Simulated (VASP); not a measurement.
Write the native input for VASP 6.6.1 that does the following.

```yaml
Task: single point
Functional: PBE
Potentials_or_basis: VASP PAW PBE potentials, release 64 (Ni, Te, O)
Cutoff: 520 eV
k_mesh: 12 × 12 × 12
Occupations: gaussian, width 0.1 eV
Spin: no spin polarisation
Dipole_correction: no
Further_INCAR_settings: ALGO = Normal; EDIFF = 1e-07; NBANDS = 27
```

The structure of Ni2TeO2 lies in POSCAR:

```
Ni2TeO2
1.0
   -1.7427659497      1.7866980658      5.5518701842
    1.7427659497     -1.7866980658      5.5518701842
    1.7427659497      1.7866980658     -5.5518701842
Ni Te O
2 1 2
Direct
    0.8271949331      0.3271949331      0.5000000000
    0.1728050669      0.6728050669      0.5000000000
    0.0000000000      0.0000000000      0.0000000000
    0.2893191548      0.2893191548      0.0000000000
    0.7106808452      0.7106808452      0.0000000000
```

The input as run:

INCAR

```
PREC     = Accurate       # precision mode
ENCUT    = 520            # plane-wave cutoff, eV
EDIFF    = 1E-7           # SCF threshold, eV
ISMEAR   = 0              # smearing method
SIGMA    = 0.1            # smearing width, eV
LREAL    = False          # projectors in reciprocal space
LASPH    = True           # aspherical terms in the spheres
NELM     = 80             # most SCF steps
ALGO     = Normal         # electronic algorithm
ISIF     = 2              # what is computed and relaxed
LWAVE    = False          # write WAVECAR
LCHARG   = True           # write CHGCAR
GGA      = PE             # functional
LELF     = True           # ELF
LVHAR    = True         
NBANDS   = 27             # bands
```

KPOINTS

```
Automatic mesh
0
Gamma
  12 12 12
```

Potentials or basis: VASP PAW PBE potentials, release 64 (Ni, Te, O).

Launch:

```sh
$ cat potpaw_PBE.64/Ni/POTCAR potpaw_PBE.64/Te/POTCAR potpaw_PBE.64/O/POTCAR > POTCAR
$ mpirun -np 1 vasp_std > vasp.out
```

Results of the run:

- Pressure: 0.2 GPa
- Largest force: 0.005 eV/Å
- Band gap on the k mesh: zero (bands 19 and 20 overlap by 0.52 eV)

Caveat: spin-orbit coupling is left out, which moves the levels of the heavy elements; the run has no spin polarisation; semilocal functionals often make such compounds metallic where correlation or magnetic order opens a gap, which also shifts bond lengths.

Wall time 39 min on 1 thread of Intel Xeon 8259CL, with other jobs on the host, peak memory 0.71 GiB.
